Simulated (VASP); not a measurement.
# Zr2WCSeSO2 (an interface model): single point with PBEsol+D3(BJ)

Zr2WCSeSO2 (an interface model):

```xyz
8
Lattice="3.2231 0.0000 0.0000 -1.6115 2.7913 0.0000 0.0000 0.0000 26.0000" Properties=species:S:1:pos:R:3 pbc="T T T"
S     1.6115    0.9304    7.8474
W     0.0000    1.8608    9.3722
Se    1.6115    0.9304   11.0619
O     0.0000    1.8608   13.6695
O     1.6115    0.9304   18.3181
Zr    1.6115    0.9304   14.5962
Zr    0.0000    1.8608   17.3777
C     0.0000    0.0000   15.9870
```

```yaml
Program: VASP 6.6.1
Task: single point
Functional: PBEsol
Dispersion: D3(BJ)
Potentials_or_basis: VASP PAW PBE potentials, release 64 (S, W_sv, Se, O, Zr_sv, C)
Cutoff: 520 eV
k_mesh: 12 × 12 × 1
Occupations: gaussian, width 0.04 eV
Spin: no spin polarisation
Dipole_correction: yes
Further_INCAR_settings: ALGO = Normal; EDIFF = 1e-06; NBANDS = 43; NELMDL = -8
```

```
Largest force              : 0.061 eV/Å
Band gap on the k mesh     : 0.73 eV (least direct gap 1.68 eV)
Dispersion energy per atom : -0.278 eV
```

Forces in eV/Å, atoms in the order of the input:
```
S    0.000  0.000 -0.020
W    0.000  0.000 -0.042
Se   0.000  0.000  0.061
O    0.000  0.000 -0.039
O    0.000  0.000  0.042
Zr   0.000  0.000  0.016
Zr   0.000  0.000 -0.021
C    0.000  0.000  0.003
```

Levels at points of the mesh, in eV from the valence-band top:
```csv
k point,band 30,band 31,band 32,band 33,band 34,band 35,band 36,band 37
"(0.00, 0.00, 0.00)",-1.15,-0.08,-0.08,0.00,1.83,1.83,2.20,2.98
"(0.50, 0.00, 0.00)",-1.52,-1.07,-0.99,-0.95,0.73,2.71,3.05,3.09
```

Run time: 7.7 min on 1 thread of AMD EPYC 7R43 64-Core Processor (Zen 3), on a shared host, peak memory 0.44 GiB.

Caveat: the PAW data sets were made with another functional, which shifts forces and pressure a little; spin-orbit coupling is left out, which moves the levels of the heavy elements.
